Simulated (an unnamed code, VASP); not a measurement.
## Two plane-wave programs on AlAs

INCAR

```
PREC = Accurate ; ENCUT = 450
EDIFF = 1E-7 ; ISMEAR = 0
SIGMA = 0.02 ; LREAL = F
LASPH = T ; NELM = 120
ALGO = Normal ; ISIF = 2
LWAVE = F ; LCHARG = F
GGA = PS ; IBRION = 2
NSW = 60 ; EDIFFG = -0.002
GGA_COMPAT = F ; NELMIN = 4
```

The input KPOINTS:

```
regular mesh
0
Gamma
  8 8 8
```

Contents of POSCAR:

```
AlAs
1.0
   -0.0145753980      2.8235014293      2.8511002038
    2.8235014293     -0.0145753980      2.8511002038
    2.8089260313      2.8089260313      0.0000000000
Al As
1 1
Direct
   -0.0008162055     -0.0008162055      0.0008162055
    0.2508162055      0.2508162055      0.2491837945
```

Input for the unnamed code:

```yaml
crystal:
  lattice:
    - [-0.014575398, 2.8235014293, 2.8511002038]
    - [2.8235014293, -0.014575398, 2.8511002038]
    - [2.8089260313, 2.8089260313, 0.0]
  atoms:
    - { symbol: Al, position: [-0.0008162055, -0.0008162055, 0.0008162055] }
    - { symbol: As, position: [0.2508162055, 0.2508162055, 0.2491837945] }
basis:
  ecutwfc: 420
kpoints:
  mp_grid: { grid: [8, 8, 8] }
hamiltonian:
  xc: pbesol
  pseudopotentials: { kind: paw }
scf:
  occupations: { method: gaussian, width: 0.02 }
output:
  forces: true
  stress: true
  eigenvalues: true
relax:
  adjacent_minimum: "off"
  f_tol: 0.002
  max_steps: 40
```

Change from the starting cell: strained cell.

Alike in both runs: task relaxation of the atoms; functional PBEsol; k mesh 8 × 8 × 8; occupations gaussian, width 0.02 eV; no spin polarisation.

|  | VASP | unnamed code |
| --- | --- | --- |
| version | VASP 6.6.1 | unnamed code |
| potentials or method | VASP PAW PBE potentials, release 64 (Al, As) | scalar-relativistic, plane waves, PAW |
| plane-wave cutoff (eV) | 450 | 420 |
| valence electrons in the cell | 8 | 18 |

VASP gave:

| Quantity | Value |
| --- | --- |
| gap on the k mesh at the Fermi level, each at its own relaxed structure (eV) | 1.25 |

Task: Estimate the unnamed code's values.

Result: gap on the k mesh at the Fermi level, each at its own relaxed structure (eV): 1.26.

VASP's potentials were made for PBE, not for PBEsol. VASP's potentials hold 8 valence electrons a cell and the unnamed code's 18, so a difference there can come from the potentials and not from the codes. The unnamed code's warnings: stress scf threshold loose.

Time and hardware:

|  | unnamed code | VASP |
| --- | --- | --- |
| wall time | 4.4 s | not given |
| run on | 2 threads | 1 core |
| processor | Intel Xeon at 2.3 GHz | virtual AMD Turin |
| launch command | `dft run input.yaml --threads 2 --pin off --max-ram 6144MiB --backend cpu --events-out ev --progress --plain --runs-dir out` | `mpirun -np 1 vasp_std > vasp.out` |

Each run was timed once on a shared host, so it is rough. The unnamed code's time covers its whole relaxation, of 2 steps. The unnamed code was a development build.
